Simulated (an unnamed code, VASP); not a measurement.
## Two plane-wave programs on Nb3HAu2

```xyz
6
Lattice="-1.7067 1.7067 7.9687 1.7067 -1.7067 7.9687 1.7067 1.7067 -7.9687" Properties=species:S:1:pos:R:3 pbc="T T T"
Nb    0.0000    0.0000    6.4770
Nb    0.0000    0.0000    9.4604
Nb    0.0000    0.0000    0.0000
Au    0.0000    0.0000    3.0619
Au    0.0000    0.0000   12.8754
H     1.7067    0.0000    3.9843
```

Alike in both runs: functional r2SCAN; k mesh 12 × 12 × 12; occupations gaussian, width 0.1 eV; no spin polarisation.

The unnamed code relaxed the structure, and its values are those at the end. VASP's run is a single point on that final structure, the one shown.

```csv
,VASP,unnamed code
version,VASP 6.6.1,unnamed code
potentials or method,"VASP PAW PBE potentials, release 64 (Nb_sv, Au, H)","scalar-relativistic, plane waves, PAW"
plane-wave cutoff (eV),550,500
valence electrons in the cell,62,78
```

```csv
,VASP,unnamed code,unnamed code less VASP
gap on the k mesh at the Fermi level (eV),none,none,-
pressure (GPa),-0.1,0.0,+0.11
rms of the force components (eV/Å),0.010,0.007,-0.0026
```

VASP's potentials were made for PBE, not for r2SCAN. A gap of «none» marks a metal or a gap that the smearing closes. VASP's potentials hold 62 valence electrons a cell and the unnamed code's 78, so a difference there can come from the potentials and not from the codes.

Neither program's run includes spin-orbit coupling.

How long it took:

- unnamed code: 131 s of wall time on 2 threads of an Arm Neoverse V2, started by `dft run input.yaml --threads 2 --pin off --max-ram 5120MiB --backend cpu --events-out ev --progress --plain --runs-dir out`.

Each time is that of a single run on a shared host, so it is rough. The unnamed code's time covers its whole relaxation, of 2 steps. The unnamed code was a development build.
